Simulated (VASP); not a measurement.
# GaP (sol) (Imm2) in VASP: notebook

Runs on GaP (sol). Level: PBEsol. Tasks: relaxation of the atoms.

Program: VASP 6.6.1. These are calculated values, not measurements. Logs are shortened: lines on timing, memory, paths and dates and some standing lists are left out, and cuts for length are marked.

## Step 1: The cell of the first run

It takes space group Imm2 (No. 44, orthorhombic). Conventional cell: a = 3.807 Å, b = 3.855 Å, c = 5.452 Å, α = 90.00°, β = 90.00°, γ = 90.00°. Ga (site symmetry mm2) has 4 P at 2.34 to 2.36 Å within 3.1 Å. Within 3.1 Å of P (site symmetry mm2) lie 4 Ga at 2.34 to 2.36 Å.

## Step 2: Relaxation of the atoms, PBEsol (strained cell)

File INCAR:

```
SYSTEM = GaP
PREC     = Accurate       ! precision mode
ENCUT    = 450            ! plane-wave cutoff, eV
EDIFF    = 1E-7           ! SCF threshold, eV
ISMEAR   = 0              ! smearing method
SIGMA    = 0.02           ! smearing width, eV
LREAL    = .FALSE.        ! projectors in reciprocal space
LASPH    = .TRUE.         ! aspherical terms in the spheres
NELM     = 120            ! most SCF steps
ALGO     = Normal         ! electronic algorithm
ISIF     = 2              ! what is computed and relaxed
LWAVE    = .FALSE.        ! write WAVECAR
LCHARG   = .FALSE.        ! write CHGCAR
GGA      = PS             ! functional
IBRION   = 2              ! ionic algorithm
NSW      = 60             ! ionic steps
EDIFFG   = -0.002         ! ionic threshold
GGA_COMPAT= .FALSE.      
NELMIN   = 4
```

File KPOINTS:

```
regular mesh
0
G
  8 8 8
  0 0 0
```

File POSCAR:

```
GaP
1.0
   -0.0169964821      2.7092392544      2.7262357366
    2.7092392544     -0.0169964821      2.7262357366
    2.6922427723      2.6922427723      0.0000000000
Ga P
1 1
Direct
    0.0000000000      0.0000000000      0.0000000000
    0.2500000000      0.2500000000      0.2500000000
```

Potentials or basis: VASP PAW PBE potentials, release 64 (Ga_d, P).

Command:

```bash
$ cat potpaw_PBE.64/Ga_d/POTCAR potpaw_PBE.64/P/POTCAR > POTCAR
$ mpirun -np 1 vasp_std > vasp.out
```

OUTCAR:

```text
SYSTEM = GaP
   PREC = Accurate
   ENCUT = 450
   EDIFF = 1E-7
   ISMEAR = 0
   LREAL = .FALSE.
   LASPH = .TRUE.
   NELM = 120
   ISIF = 2
   GGA = PS
   IBRION = 2
   NSW = 60
   EDIFFG = -0.002
   NELMIN = 4

 ion  position               nearest neighbor table
   1  0.000  0.000  0.000-   2 2.34   2 2.34   2 2.36   2 2.36
   2  0.250  0.250  0.250-   1 2.34   1 2.34   1 2.36   1 2.36

  LATTYP: Found a body centered orthorhombic cell.
 ALAT       =     3.8074062418
 B/A-ratio  =     1.0126262626
 C/A-ratio  =     1.4320697942

  Lattice vectors:

 A1 = (   0.0169964821,  -2.7092392544,  -2.7262357366)
 A2 = (  -0.0169964821,   2.7092392544,  -2.7262357366)
 A3 = (   2.7092392544,  -0.0169964821,   2.7262357366)

Analysis of symmetry for initial positions (statically):
=====================================================================
 Subroutine PRICEL returns:
 Original cell was already a primitive cell.

 Routine SETGRP: Setting up the symmetry group for a
 body centered orthorhombic supercell.

 Subroutine GETGRP returns: Found  4 space group operations
 (whereof  4 operations were pure point group operations)
 out of a pool of  8 trial point group operations.

The static configuration has the point symmetry C_2v.

Analysis of symmetry for dynamics (positions and initial velocities):
=====================================================================
 Subroutine PRICEL returns:
 Original cell was already a primitive cell.

 Routine SETGRP: Setting up the symmetry group for a
 body centered orthorhombic supercell.

 Subroutine GETGRP returns: Found  4 space group operations
 (whereof  4 operations were pure point group operations)
 out of a pool of  8 trial point group operations.

The dynamic configuration has the point symmetry C_2v.

 Subroutine INISYM returns: Found  4 space group operations
 (whereof  4 operations are pure point group operations),
 and found     1 'primitive' translations

----------------------------------------------------------------------------------------

                                     Primitive cell

  volume of cell :      40.0194

  direct lattice vectors                    reciprocal lattice vectors
    -0.016996482  2.709239254  2.726235737    -0.183403069  0.183403069  0.183403069
     2.709239254 -0.016996482  2.726235737     0.183403069 -0.183403069  0.183403069
     2.692242772  2.692242772  0.000000000     0.185718764  0.185718764 -0.183403069

  length of vectors
     3.843517596  3.843517596  3.807406242     0.317663433  0.317663433  0.320342948

  position of ions in fractional coordinates (direct lattice)
     0.000000000  0.000000000  0.000000000
     0.250000000  0.250000000  0.250000000

  ion indices of the primitive-cell ions
   primitive index   ion index
                 1           1
                 2           2

----------------------------------------------------------------------------------------

 KPOINTS: regular mesh

Automatic generation of k-mesh.
 Grid dimensions read from file:
 generate k-points for:    8    8    8

 Generating k-lattice:

  Cartesian coordinates                     Fractional coordinates (reciprocal lattice)
    -0.022925384  0.022925384  0.022925384     0.125000000  0.000000000  0.000000000
     0.022925384 -0.022925384  0.022925384     0.000000000  0.125000000  0.000000000
     0.023214845  0.023214845 -0.022925384     0.000000000  0.000000000  0.125000000

  Length of vectors
     0.039707929  0.039707929  0.040042868

  Shift w.r.t. Gamma in fractional coordinates (k-lattice)
     0.000000000  0.000000000  0.000000000

 Subroutine IBZKPT returns following result:
 ===========================================

 Found     95 irreducible k-points:

 Following reciprocal coordinates:
            Coordinates               Weight
  0.000000  0.000000  0.000000      1.000000
  0.125000 -0.000000  0.000000      4.000000
  0.250000 -0.000000  0.000000      4.000000
  0.375000  0.000000  0.000000      4.000000
  0.500000 -0.000000  0.000000      2.000000
  0.125000  0.125000  0.000000      2.000000
[... 16 lines left out ...]
  0.125000  0.000000  0.125000      4.000000
  0.250000 -0.000000  0.125000      8.000000
 [... further k-points ...]
   k-points           NKPTS =     95   k-points in BZ     NKDIM =     95   number of bands    NBANDS=     13
   number of dos      NEDOS =    301   number of ions     NIONS =      2
   total plane-waves  NPLWV =  21952
   dimension x,y,z NGX =    28 NGY =   28 NGZ =   28
   dimension x,y,z NGXF=    56 NGYF=   56 NGZF=   56
   ions per type =               1   1
   NGX,Y,Z   is equivalent  to a cutoff of  12.11, 12.11, 12.23 a.u.
   NGXF,Y,Z  is equivalent  to a cutoff of  24.22, 24.22, 24.45 a.u.
 SYSTEM =  GaP
   PREC   = accura    normal or accurate (medium, high low for compatibility)
   ISTART =      0    job   : 0-new  1-cont  2-samecut
   ICHARG =      2    charge: 1-file 2-atom 10-const
   ISPIN  =      1    spin polarized calculation?
   LNONCOLLINEAR =      F non collinear calculations
   LSORBIT =      F    spin-orbit coupling
   LASPH  =      T    aspherical Exc in radial PAW
   ENCUT  =  450.0 eV  33.07 Ry    5.75 a.u.   6.65  6.65  6.59*2*pi/ulx,y,z
   NELM   =    120;   NELMIN=  4; NELMDL= -5     # of ELM steps
   EDIFF  = 0.1E-06   stopping-criterion for ELM
   LREAL  =      F    real-space projection
   EDIFFG = -.2E-02   stopping-criterion for IOM
   NSW    =     60    number of steps for IOM
   IBRION =      2    ionic relax: 0-MD 1-quasi-New 2-CG
   NFREE  =      1    steps in history (QN), initial steepest desc. (CG)
   ISIF   =      2    stress and relaxation
   ISYM   =      2    0-nonsym 1-usesym 2-fastsym
   POTIM  = 0.5000    time-step for ionic-motion
   TEBEG  =    0.0;   TEEND  =   0.0 temperature during run
   PSTRESS=    0.0 pullay stress
   NELECT =      18.0000    total number of electrons
   NUPDOWN=      -1.0000    fix difference up-down
   EMIN   =  10.00;   EMAX   =-10.00  energy-range for DOS
   EFERMI =   0.00;   METHOD = LEGACY
   ISMEAR =     0;   SIGMA  =   0.02  broadening in eV -4-tet -1-fermi 0-gaus
   EFERMI_NEDOS =   21; number of points for ismear=-14 and -15
   IALGO  =     38    algorithm
   IMIX   =      4    mixing-type and parameters
     AMIX     =   0.40;   BMIX     =  1.00
     AMIX_MAG =   1.60;   BMIX_MAG =  1.00
  volume/ion in A,a.u.               =      20.01       135.03
  Fermi-wavevector in a.u.,A,eV,Ry     =   1.254321  2.370323 21.406330  1.573321
  Thomas-Fermi vector in A             =   2.388131
   LORBIT       =      0    0 simple, 1 ext, 2 COOP (PROOUT), +10 PAW based schemes
   GGA     = PS    functional components
   LHFCALC =     F    Hartree Fock is set to
   AEXX    =    0.0000 exact exchange contribution
   IVDW    =     0    specifies the selected vdW correction
   LEPSILON=     F    determine dielectric tensor
   LRPA    =     F    only Hartree local field effects (RPA)
 conjugate gradient relaxation of ions
 non-spin polarized calculation
 Gauss-broadening in eV      SIGMA  =   0.02
  energy-cutoff  :      450.00
  volume of cell :       40.02
 maximum number of plane-waves:       891
   NGX = 13   NGY = 13   NGZ = 13

--------------------------------------- Ionic step        1  -------------------------------------------

 number of electron      18.0000011 magnetization

 Free energy of the ion-electron system (eV)
  ---------------------------------------------------
  ext. energy  EPLUGINS =         0.00000000
  ---------------------------------------------------
  free energy    TOTEN  =        -9.91825855 eV

  energy without entropy =       -9.91825855  energy(sigma->0) =       -9.91825855

------------------------ aborting loop because EDIFF is reached ----------------------------------------

  FORCE on cell =-STRESS in cart. coord.  units (eV):
  Direction    XX          YY          ZZ          XY          YZ          ZX
  --------------------------------------------------------------------------------------
  -------------------------------------------------------------------------------------
  Total        0.1119778      0.1119778     -0.0086221      0.2902215      0.0000000      0.0000000
  in kB        4.4830289      4.4830289     -0.3451853     11.6190112      0.0000000      0.0000000
  external PRESSURE =       2.8736242 kB  Pullay stress =       0.0000000 kB
[... 57 lines left out ...]
  energy  without entropy=       -9.9187297799  energy(sigma->0) =       -9.91872978

--------------------------------------- Ionic step        3  -------------------------------------------

 number of electron      18.0000010 magnetization

 Free energy of the ion-electron system (eV)
  ---------------------------------------------------
  ext. energy  EPLUGINS =         0.00000000
  ---------------------------------------------------
  free energy    TOTEN  =        -9.91872999 eV

  energy without entropy =       -9.91872999  energy(sigma->0) =       -9.91872999

 E-fermi :   4.9141     XC(G=0): -10.0733

 val. band max:        4.7502420072   @ k =   0.0000   0.0000   0.0000
 cond. band min:       6.1646765668   @ k =   0.5000   0.0000   0.5000
 fundamental gap:      1.4144345596
 Fermi energy:         4.9141399247

 k-point     1 :       0.0000    0.0000    0.0000
  band No.  band energies     occupation
      1      -9.8766      2.00000
      2      -9.8749      2.00000
      3      -9.8744      2.00000
      4      -9.7714      2.00000
      5      -9.7707      2.00000
      6      -7.9247      2.00000
      7       4.6483      2.00000
      8       4.6611      2.00000
      9       4.7502      2.00000
     10       6.5240      0.00000
     11       8.4319      0.00000
     12       8.5268      0.00000
     13       8.5817      0.00000
[... 353 lines left out ...]
 k-point    24 :       0.2500   -0.0000    0.1250
  band No.  band energies     occupation
      1      -9.9232      2.00000
      2      -9.8574      2.00000
      3      -9.8549      2.00000
      4      -9.7790      2.00000
      5      -9.7644      2.00000
      6      -7.1925      2.00000
      7       1.3420      2.00000
      8       3.4963      2.00000
      9       3.5830      2.00000
     10       7.5911      0.00000
     11       8.6272      0.00000
     12      10.2256      0.00000
     13      10.3238      0.00000

 [... further k-points ...]
[... 5 lines left out ...]
  --------------------------------------------------------------------------------------
  -------------------------------------------------------------------------------------
  Total        0.1082675      0.1082675     -0.0126898      0.2149707      0.0000000      0.0000000
  in kB        4.3344877      4.3344877     -0.5080358      8.6063445      0.0000000      0.0000000
  external PRESSURE =       2.7203132 kB  Pullay stress =       0.0000000 kB
[... 17 lines left out ...]
  FREE ENERGIE OF THE ION-ELECTRON SYSTEM (eV)
  ---------------------------------------------------
  free  energy   TOTEN  =        -9.9187299877 eV

  energy  without entropy=       -9.9187299877  energy(sigma->0) =       -9.91872999

 reached required accuracy - stopping structural energy minimisation
```

It took 2.1 min on 1 thread of Intel Xeon 8259CL, shared host; peak memory 0.18 GiB.

What came out:

```
Free energy               : -9.9187 eV
Energy gained by relaxing : 0.2 meV/atom
Ionic steps               : 3
Pressure after relaxing   : 0.3 GPa
Band gap on the k mesh    : 1.41 eV, indirect (least direct gap 1.77 eV)
```

Stress tensor (GPa, compression positive):
```
 0.43  0.86  0.00
 0.86  0.43  0.00
 0.00  0.00 -0.05
```

The path:
```
step  energy change (eV)  largest force (eV/Å)  pressure (GPa)
   1              0.0000                0.0978            0.29
   2             -0.0005                0.0021            0.27
   3             -0.0005                0.0000            0.27
```

Final structure:
```xyz
2
Lattice="-0.0170 2.7092 2.7262 2.7092 -0.0170 2.7262 2.6922 2.6922 0.0000" Properties=species:S:1:pos:R:3 pbc="T T T"
Ga    2.6922    2.6922    5.4476
P     1.3461    1.3461    1.3679
```

Levels at points of the mesh, in eV from the valence-band top:
```tsv
k point	band 5	band 6	band 7	band 8	band 9	band 10	band 11	band 12	band 13
(0.00, 0.00, 0.00)	-14.52	-12.67	-0.10	-0.09	0.00	1.77	3.68	3.78	3.83
(0.50, 0.00, 0.00)	-14.51	-10.57	-6.84	-1.23	-1.13	1.62	4.57	4.66	8.08
(0.50, 0.50, 0.00)	-14.50	-9.64	-6.95	-2.86	-2.71	1.42	1.72	10.55	10.60
(0.00, 0.00, 0.50)	-14.51	-10.52	-6.81	-1.25	-1.24	1.49	4.55	4.56	8.01
(0.50, 0.00, 0.50)	-14.50	-9.61	-6.91	-2.83	-2.83	1.41	1.62	10.54	10.56
```

Caveat: the cell differs from its parent crystal (strained cell); the PAW data sets were made with another functional, which shifts forces and pressure a little.

## Step 3: Relaxation of the atoms, PBEsol (strained cell)

File INCAR:

```
PREC = Accurate
ENCUT = 450
EDIFF = 1E-7
ISMEAR = 0
SIGMA = 0.02
LREAL = F
LASPH = T
NELM = 120
ALGO = Normal
ISIF = 2
LWAVE = F
LCHARG = F
GGA = PS
IBRION = 2
NSW = 60
EDIFFG = -0.002
GGA_COMPAT = F
NELMIN = 4
```

File KPOINTS:

```
Automatic mesh
0
Gamma
  8 8 8
```

File POSCAR:

```
GaP
1.0
   -0.0144187370      2.7066615093      2.7310594920
    2.7066615093     -0.0144187370      2.7310594920
    2.6922427723      2.6922427723      0.0000000000
Ga P
1 1
Direct
   -0.0007734219     -0.0007734219      0.0007734219
    0.2507734219      0.2507734219      0.2492265781
```

Potentials or basis: VASP PAW PBE potentials, release 64 (Ga_d, P).

Command:

```bash
$ cat potpaw_PBE.64/Ga_d/POTCAR potpaw_PBE.64/P/POTCAR > POTCAR
$ mpirun -np 1 vasp_std > vasp.out
```

Wall time 1.8 min (1 thread of Intel Xeon 8259CL, shared host); peak memory 0.18 GiB.

Results (log left out):

```yaml
Free_energy: -9.9188 eV
Energy_gained_by_relaxing: 0.0 meV/atom
Ionic_steps: 2
Pressure_after_relaxing: 0.3 GPa
Band_gap_on_the_k_mesh: 1.41 eV, indirect (least direct gap 1.78 eV)
```

Stress tensor (GPa, compression positive):
```
 0.51  0.73  0.00
 0.73  0.51  0.00
 0.00  0.00 -0.18
```

Final structure:
```
CELL_PARAMETERS angstrom
-0.01442 2.70666 2.73106
2.70666 -0.01442 2.73106
2.69224 2.69224 0.00000
ATOMIC_POSITIONS crystal
Ga 0.99925 0.99925 0.00075
P 0.25075 0.25075 0.24925
```

Levels at points of the mesh, in eV from the valence-band top:
| k point | band 5 | band 6 | band 7 | band 8 | band 9 | band 10 | band 11 | band 12 | band 13 |
| --- | --- | --- | --- | --- | --- | --- | --- | --- | --- |
| (0.00, 0.00, 0.00) | -14.52 | -12.67 | -0.10 | -0.09 | 0.00 | 1.78 | 3.69 | 3.78 | 3.82 |
| (0.50, 0.00, 0.00) | -14.51 | -10.57 | -6.84 | -1.24 | -1.12 | 1.61 | 4.57 | 4.67 | 8.08 |
| (0.50, 0.50, 0.00) | -14.50 | -9.65 | -6.96 | -2.84 | -2.71 | 1.44 | 1.73 | 10.56 | 10.60 |
| (0.00, 0.00, 0.50) | -14.51 | -10.52 | -6.81 | -1.25 | -1.21 | 1.50 | 4.54 | 4.58 | 8.02 |
| (0.50, 0.00, 0.50) | -14.50 | -9.60 | -6.90 | -2.84 | -2.83 | 1.41 | 1.61 | 10.55 | 10.56 |

Caveat: the cell differs from its parent crystal (strained cell); the PAW data sets were made with another functional, which shifts forces and pressure a little. A k mesh can miss the band edges.
